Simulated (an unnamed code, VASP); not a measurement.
**Two plane-wave programs on Rb2Re**

```xyz
3
Lattice="6.1395 0.0000 0.0000 -3.0697 5.3169 0.0000 0.0000 0.0000 2.8572" Properties=species:S:1:pos:R:3 pbc="T T T"
Rb    0.0000    3.5446    1.4286
Rb    3.0697    1.7723    1.4286
Re    0.0000    0.0000    0.0000
```

Alike in both runs: functional PBE; k mesh 12 × 12 × 16; occupations gaussian, width 0.1 eV; no spin polarisation.

The unnamed code relaxed the structure, and its values are those at the end. VASP's run is a single point on that final structure, the one shown.

```csv
,VASP,unnamed code
version,VASP 6.6.1,unnamed code
potentials or method,"VASP PAW PBE potentials, release 64 (Rb_sv, Re_sv_GW)","scalar-relativistic, plane waves, PAW"
plane-wave cutoff (eV),560,420
valence electrons in the cell,33,33
```

```tsv
	VASP	unnamed code	unnamed code less VASP
gap on the k mesh at the Fermi level (eV)	none	none	-
pressure (GPa)	-0.1	0.0	+0.08
```

A gap of «none» marks a metal or a gap that the smearing closes. The functional is the same, so the differences come from potentials, cutoffs and numerics.

Spin-orbit coupling is off throughout.

Run times:

- unnamed code: 90 s of wall time on 1 thread of an Arm Neoverse V1, started by `dft run input.yaml --threads 1 --pin off --max-ram 2560MiB --backend cpu --events-out ev --progress --plain --runs-dir out`.

Each run was timed once on a host shared with other jobs, which can slow it. The unnamed code's time covers its whole relaxation, of 4 steps. The unnamed code was a development build. These times show the scale of the cost.
